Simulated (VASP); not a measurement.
# PaGeRu (P-6m2) in VASP: notebook, part 2 of 2

VASP 6.6.1. The steps go on from the part before.

### Step 5. Single point, PBEsol, collinear spin

This run uses another cell than the first one, of 23.21 Å³/atom.

INCAR

```
SYSTEM = PaGeRu
ALGO     = Normal         ! electronic algorithm
EDIFF    = 1E-7           ! SCF threshold, eV
ENCUT    = 520            ! plane-wave cutoff, eV
GGA      = PS             ! functional
ISIF     = 2              ! what is computed and relaxed
ISMEAR   = 0              ! smearing method
ISPIN    = 2              ! spin polarisation
LASPH    = .TRUE.         ! aspherical terms in the spheres
LCHARG   = .FALSE.        ! write CHGCAR
LMAXMIX  = 6              ! l up to which the mixer works
LORBIT   = 11             ! projections on sites
LREAL    = .FALSE.        ! projectors in reciprocal space
LWAVE    = .FALSE.        ! write WAVECAR
MAGMOM   = 0.47 0 0       ! initial moments
NBANDS   = 32             ! bands
NELM     = 150            ! most SCF steps
PREC     = Accurate       ! precision mode
SIGMA    = 0.05           ! smearing width, eV
```

KPOINTS

```
k-points
0
G
  6 6 4
  0 0 0
```

POSCAR

```
PaGeRu
1.0
    4.4660454723      0.0000000000      0.0000000000
   -2.2330227361      3.8677088335      0.0000000000
    0.0000000000      0.0000000000      4.0304367996
Pa Ru Ge
1 1 1
Direct
    0.0000000000      0.0000000000      0.0000000000
    0.6666666667      0.3333333333      0.5000000000
    0.3333333333      0.6666666667      0.5000000000
```

Started as:

```sh
cat potpaw_PBE.64/Pa/POTCAR potpaw_PBE.64/Ru_pv/POTCAR potpaw_PBE.64/Ge_d/POTCAR > POTCAR
mpirun -np 1 vasp_std > vasp.out
```

Wall time 77 s (1 thread of Intel Xeon 6975P-C (Granite Rapids), shared host); peak memory 0.28 GiB.

It converged, with:

| Property | Result |
| --- | --- |
| Free energy | -25.7606 eV |
| Pressure | -20.7 GPa |
| Net moment | 0.23 μB per cell |
| Site moments | Pa +0.13; Ru +0.03; Ge +0.01 μB |
| Valence electrons inside the program's atomic spheres | Pa 10.29; Ru 12.55; Ge 12.36 |

Stress tensor (GPa, compression positive):
```
-20.65   0.00   0.00
  0.00 -20.65   0.00
  0.00   0.00 -20.88
```

Levels at points of the mesh, in eV from the Fermi level:
Spin up:
```csv
k point,band 16,band 17,band 18,band 19,band 20,band 21,band 22,band 23,band 24,band 25
"(0.00, 0.00, 0.00)",-2.85,-1.48,-1.48,-0.51,-0.13,0.07,0.07,0.89,1.03,1.03
"(0.50, 0.00, 0.00)",-2.15,-2.06,-1.60,-1.54,-0.39,0.50,0.57,0.69,0.73,0.74
"(0.00, 0.00, 0.50)",-3.51,-2.00,-2.00,-0.55,0.16,0.19,0.19,0.90,0.94,0.94
"(0.50, 0.00, 0.50)",-2.11,-1.38,-1.37,-1.14,-0.30,-0.26,0.13,0.60,0.68,0.85
```
Spin down:
```tsv
k point	band 18	band 19	band 20	band 21	band 22	band 23
(0.00, 0.00, 0.00)	-1.44	-0.43	-0.08	0.13	0.13	0.94
(0.50, 0.00, 0.00)	-1.57	-1.52	-0.35	0.56	0.62	0.73
(0.00, 0.00, 0.50)	-1.95	-0.53	0.25	0.25	0.26	0.95
(0.50, 0.00, 0.50)	-1.34	-1.12	-0.28	-0.20	0.19	0.65
```

Caveat: the k points lie up to 0.39 Å⁻¹ apart; a moment this small can come from the mesh or the smearing; the PAW data sets were made with another functional, which shifts forces and pressure a little; spin-orbit coupling is left out, which moves the levels of the heavy elements.

### Step 6. Relaxation of shape and atoms at fixed volume, PBEsol, collinear spin

This run uses another cell than the first one, of 23.21 Å³/atom.

INCAR

```
SYSTEM = PaGeRu
ALGO = Normal
EDIFF = 1E-6
EDIFFG = -0.04
ENCUT = 600
GGA = PS
IBRION = 2
ISIF = 4
ISMEAR = 0
ISPIN = 2
LASPH = .TRUE.
LCHARG = .FALSE.
LMAXMIX = 6
LORBIT = 11
LREAL = .FALSE.
LWAVE = .FALSE.
MAGMOM = 0.47 0 0
NELM = 150
NSW = 60
PREC = Accurate
SIGMA = 0.05
```

KPOINTS is that of step 5.

POSCAR

```
PaGeRu
1.0
    4.2104968259      0.0000000000      0.0000000000
   -2.1052484129      3.6463972138      0.0000000000
    0.0000000000      0.0000000000      4.5345240348
Pa Ru Ge
1 1 1
Direct
    0.0000000000      0.0000000000      0.0000000000
    0.6666666667      0.3333333333      0.5000000000
    0.3333333333      0.6666666667      0.5000000000
```

Potentials or basis: VASP PAW PBE potentials, release 64 (Pa, Ru_pv, Ge_d).

Started as:

```sh
cat potpaw_PBE.64/Pa/POTCAR potpaw_PBE.64/Ru_pv/POTCAR potpaw_PBE.64/Ge_d/POTCAR > POTCAR
mpirun -np 1 vasp_std > vasp.out
```

Run time: 3.3 min. Hardware: 1 thread of Intel Xeon 6975P-C (Granite Rapids), shared host; peak memory 0.31 GiB.

The run converged. Its results:

* Free energy: -25.7607 eV
* Energy gained by relaxing: 110.3 meV/atom
* Ionic steps: 4
* Pressure after relaxing: -20.6 GPa
* Net moment: 0.28 μB per cell
* Site moments: Pa +0.16; Ru +0.04; Ge +0.01 μB
* Valence electrons inside the program's atomic spheres: Pa 10.29; Ru 12.55; Ge 12.36

Stress tensor (GPa, compression positive):
```
-20.56   0.00   0.00
  0.00 -20.56   0.00
  0.00   0.00 -20.81
```

The path:
| step | energy change (eV) | largest force (eV/Å) | pressure (GPa) | volume (Å³) |
| --- | --- | --- | --- | --- |
| 1 | 0.0000 | 0.0000 | -16.24 | 69.62 |
| 2 | -0.2584 | 0.0000 | -18.81 | 69.62 |
| 3 | -0.3215 | 0.0000 | -20.12 | 69.62 |
| 4 | -0.3308 | 0.0000 | -20.65 | 69.62 |

Final structure:
```cif
data_structure
_symmetry_space_group_name_H-M 'P 1'
_symmetry_Int_Tables_number 1
_cell_length_a 4.4654
_cell_length_b 4.4654
_cell_length_c 4.0316
_cell_angle_alpha 90.000
_cell_angle_beta 90.000
_cell_angle_gamma 120.000
_cell_volume 69.62
loop_
_atom_site_label
_atom_site_type_symbol
_atom_site_fract_x
_atom_site_fract_y
_atom_site_fract_z
_atom_site_occupancy
Pa1 Pa 0.00000 0.00000 0.00000 1
Ru1 Ru 0.66667 0.33333 0.50000 1
Ge1 Ge 0.33333 0.66667 0.50000 1
```

Levels at points of the mesh, in eV from the Fermi level:
Spin up:
```tsv
k point	band 17	band 18	band 19	band 20	band 21	band 22	band 23	band 24
(0.00, 0.00, 0.00)	-1.49	-1.49	-0.51	-0.13	0.07	0.07	0.89	1.03
(0.50, 0.00, 0.00)	-2.07	-1.61	-1.54	-0.39	0.50	0.56	0.68	0.72
(0.00, 0.00, 0.50)	-2.00	-2.00	-0.55	0.15	0.19	0.19	0.93	0.97
(0.50, 0.00, 0.50)	-1.38	-1.38	-1.15	-0.30	-0.27	0.13	0.59	0.67
```
Spin down:
| k point | band 16 | band 17 | band 18 | band 19 | band 20 | band 21 | band 22 | band 23 | band 24 |
| --- | --- | --- | --- | --- | --- | --- | --- | --- | --- |
| (0.00, 0.00, 0.00) | -2.81 | -1.44 | -1.44 | -0.42 | -0.08 | 0.14 | 0.14 | 0.95 | 1.10 |
| (0.50, 0.00, 0.00) | -2.11 | -2.05 | -1.56 | -1.52 | -0.35 | 0.57 | 0.63 | 0.74 | 0.79 |
| (0.00, 0.00, 0.50) | -3.49 | -1.95 | -1.95 | -0.53 | 0.26 | 0.26 | 0.27 | 1.00 | 1.03 |
| (0.50, 0.00, 0.50) | -2.09 | -1.35 | -1.33 | -1.12 | -0.28 | -0.19 | 0.20 | 0.66 | 0.74 |

Caveat: a moment this small can come from the mesh or the smearing; the PAW data sets were made with another functional, which shifts forces and pressure a little; spin-orbit coupling is left out, which moves the levels of the heavy elements.

### Step 7. Overview

| task | cell | k mesh | cutoff (eV) | gap on the mesh (eV) | pressure (GPa) | moment (μB) |
| --- | --- | --- | --- | --- | --- | --- |
| relaxation of shape and atoms at fixed volume | relaxed from a = 4.409, b = 4.409, c = 3.243 Å, angles 90.0, 90.0, 120.0°, 3 atoms | 8 × 8 × 10 | 600 | none | 0.6 | 0.00 |
| single point | a = 4.398, b = 4.398, c = 3.269 Å, angles 90.0, 90.0, 120.0°, 3 atoms | 8 × 8 × 10 | 520 | none | 0.1 | 0.00 |
| single point | a = 4.210, b = 4.210, c = 4.535 Å, angles 90.0, 90.0, 120.0°, 3 atoms | 6 × 6 × 4 | 520 | none | -16.3 | 0.57 |
| single point | a = 4.466, b = 4.466, c = 4.030 Å, angles 90.0, 90.0, 120.0°, 3 atoms | 6 × 6 × 4 | 520 | none | -20.7 | 0.23 |
| relaxation of shape and atoms at fixed volume | relaxed from a = 4.210, b = 4.210, c = 4.535 Å, angles 90.0, 90.0, 120.0°, 3 atoms | 6 × 6 × 4 | 600 | none | -20.6 | 0.28 |

Alike in all rows: level PBEsol; potentials or basis VASP PAW PBE potentials, release 64 (Pa, Ru_pv, Ge_d); spin collinear; smearing gaussian 0.05 eV.

Caveats: some runs use coarse meshes; the PAW data sets were made with another functional, which shifts forces and pressure a little; spin-orbit coupling is left out, which moves the levels of the heavy elements; a moment this small can come from the mesh or the smearing (at least some runs); the stress differs along the axes, from -25 to -12 GPa (at least some runs).

Absolute energies hang on the potentials; compare differences alone.
